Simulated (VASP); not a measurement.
A run of VASP 6.6.1 is set up as follows.

INCAR

```
SYSTEM = PtSe2
PREC = Accurate
ENCUT = 500
EDIFF = 1E-6
ISMEAR = -1
SIGMA = 0.02
LREAL = .False.
LASPH = .True.
NELM = 120
ALGO = Normal
ISIF = 2
LWAVE = .False.
LCHARG = .True.
GGA = PE
LELF = .True.
LVHAR = .True.
NBANDS = 18
GGA_COMPAT = .False.
```

File KPOINTS:

```
Automatic mesh
0
Gamma
  6 6 4
  0 0 0.5
```

The input POSCAR:

```
PtSe2
1.0
    3.7286599650      0.0000000000      0.0000000000
   -1.8643299825      3.2291142518      0.0000000000
    0.0000000000      0.0000000000      5.2770333951
Pt Se
1 2
Direct
    0.0000000000      0.0000000000      0.0000000000
    0.3333333333      0.6666666667      0.2462223074
    0.6666666667      0.3333333333      0.7537776926
```

Potentials or basis: VASP PAW PBE potentials, release 64 (Pt, Se).

Command:

```sh
$ cat potpaw_PBE.64/Pt/POTCAR potpaw_PBE.64/Se/POTCAR > POTCAR
$ mpirun -np 1 vasp_std > vasp.out
```

Q: Estimate the largest force.

A: 0.162 eV/Å.

Q: Predict the band gap on the k mesh.

A: 0.21 eV (least direct gap 0.94 eV).

Q: Predict the pressure.

A: 3.8 GPa.

Stress tensor (GPa, compression positive):
```
4.26 0.00 0.00
0.00 4.26 0.00
0.00 0.00 2.76
```

Caveat: the cell stands under pressure; spin-orbit coupling is left out, which moves the levels of the heavy elements; a shifted mesh leaves out Γ, where band edges can lie. A k mesh can miss the band edges.

The PBE single point behind this (3 atoms in its input) took 22 s of wall time on one MPI rank of Intel Xeon 8481C. The host was shared with other jobs.
